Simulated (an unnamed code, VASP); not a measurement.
## One calculation of SnO2, two programs

```
CELL_PARAMETERS angstrom
4.73800 0.00000 0.00000
0.00000 4.73800 0.00000
0.00000 0.00000 3.18650
ATOMIC_POSITIONS crystal
Sn 0.00000 0.00000 0.00000
Sn 0.50000 0.50000 0.50000
O 0.30710 0.30710 0.00000
O 0.19290 0.80710 0.50000
O 0.69290 0.69290 0.00000
O 0.80710 0.19290 0.50000
```

Alike in both runs: task electric field gradients; functional PBE; k mesh 7 × 7 × 10; occupations fermi-dirac, width 0.01 eV; no spin polarisation.

```csv
,VASP,unnamed code
version,VASP 6.6.1,unnamed code
potentials or method,"VASP PAW PBE potentials, release 64 (Sn_d, O)","plane-wave PAW, scalar-relativistic"
plane-wave cutoff (eV),520,420
valence electrons in the cell,52,52
```

VASP gave:

```
gap on the k mesh at the Fermi level (eV)                     : 1.27
pressure (GPa)                                                : 11.8
traceless stress, the component that is largest in VASP (GPa) : 2.20
rms of the force components (eV/Å)                            : 0.139
size of Vzz on the site where it differs most (V/Å²)          : 59.9
```

**Question.** Estimate the unnamed code's values.

**Answer.** gap on the k mesh at the Fermi level (eV): 1.28; pressure (GPa): 11.1; traceless stress, the component that is largest in VASP (GPa): 1.97; rms of the force components (eV/Å): 0.130; size of Vzz on the site where it differs most (V/Å²): 56.2.

Atom by atom the forces differ by 0.009 eV/Å (rms over components).

Time and hardware:

|  | VASP | unnamed code |
| --- | --- | --- |
| wall time | not given | 20 s |
| run on | 1 core | 1 thread |
| processor | virtual AMD Turin | Arm Neoverse N1 |
| launch command | `mpirun -np 1 vasp_std > vasp.out` | `dft run input.yaml --threads 1 --pin off --max-ram 3072MiB --backend cpu --events-out ev --progress --plain --runs-dir out` |

Each run was timed once on a shared host, so it is rough. A time includes anything else that the run computed. The unnamed code was a development build. These times show the scale of the cost.
